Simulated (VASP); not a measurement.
TiC: single point with PBE

The system is TiC.

```
Ti C
1.0
     0.00000    2.16633    2.16633
     2.16633    0.00000    2.16633
     2.16633    2.16633    0.00000
Ti C
1 1
Direct
  0.00000 0.00000 0.00000
  0.50000 0.50000 0.50000
```

```yaml
Program: VASP 6.6.1
Task: single point
Functional: PBE
Potentials_or_basis: VASP PAW PBE potentials, release 64 (Ti_sv, C)
Cutoff: 520 eV
k_mesh: 16 × 16 × 16
Occupations: gaussian, width 0.1 eV
Spin: no spin polarisation
Dipole_correction: no
k_mesh_for_the_DOS: 24 × 24 × 24
Occupations_for_the_DOS: tetrahedron
Further_INCAR_settings: ALGO = Normal; EDIFF = 1e-06; NBANDS = 15
```

- Valence electrons inside the program's atomic spheres: Ti 10.39; C 2.40

Levels at points of the mesh, in eV from the Fermi level:
```csv
k point,band 4,band 5,band 6,band 7,band 8,band 9,band 10,band 11,band 12,band 13
"(0.00, 0.00, 0.00)",-32.63,-12.41,0.68,0.68,0.68,1.66,1.66,1.66,1.69,1.69
"(0.50, 0.00, 0.00)",-32.68,-8.94,-5.85,-2.91,-2.91,2.89,2.89,4.07,8.13,8.13
"(0.50, 0.50, 0.00)",-32.80,-10.13,-3.45,-1.63,-0.05,-0.05,2.69,3.49,3.49,5.77
```

It took 69 s on 1 thread of Intel(R) Xeon(R) Processor (Emerald Rapids) (shared host), peak memory 0.24 GiB.
